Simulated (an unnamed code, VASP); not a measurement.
# Two plane-wave programs on AlP

```
Al P
1.0
     3.92631    0.00000    0.00000
    -1.96315    3.40028    0.00000
     0.00000    0.00000   17.51751
Al P
1 1
Direct
  0.33333 0.66667 0.25739
  0.66667 0.33333 0.25689
```

Alike in both runs: task single point; functional PBE; dispersion D3(BJ); k mesh 9 × 9 × 1; occupations gaussian, width 0.05 eV; no spin polarisation.

```csv
,VASP,unnamed code
version,VASP 6.6.1,unnamed code
potentials or method,"VASP PAW PBE potentials, release 64 (Al, P), cutoff 400 eV","scalar-relativistic, plane waves, PAW"
valence electrons in the cell,8,8
```

```csv
,VASP,unnamed code,unnamed code less VASP
gap on the k mesh at the Fermi level (eV),2.39,2.39,-0.007
least direct gap on the mesh (eV),2.67,2.67,0.000
```

Cost of the runs:

- unnamed code: 1.7 s of wall time on 1 thread of an Intel Xeon 6975P-C (Granite Rapids), started by `dft run input.yaml --threads 1 --pin off --max-ram 3072MiB --backend cpu --events-out ev --progress --plain --runs-dir out`.

Each time is that of a single run on a shared host, so it is rough. A time includes anything else that the run computed. The unnamed code was a development build.
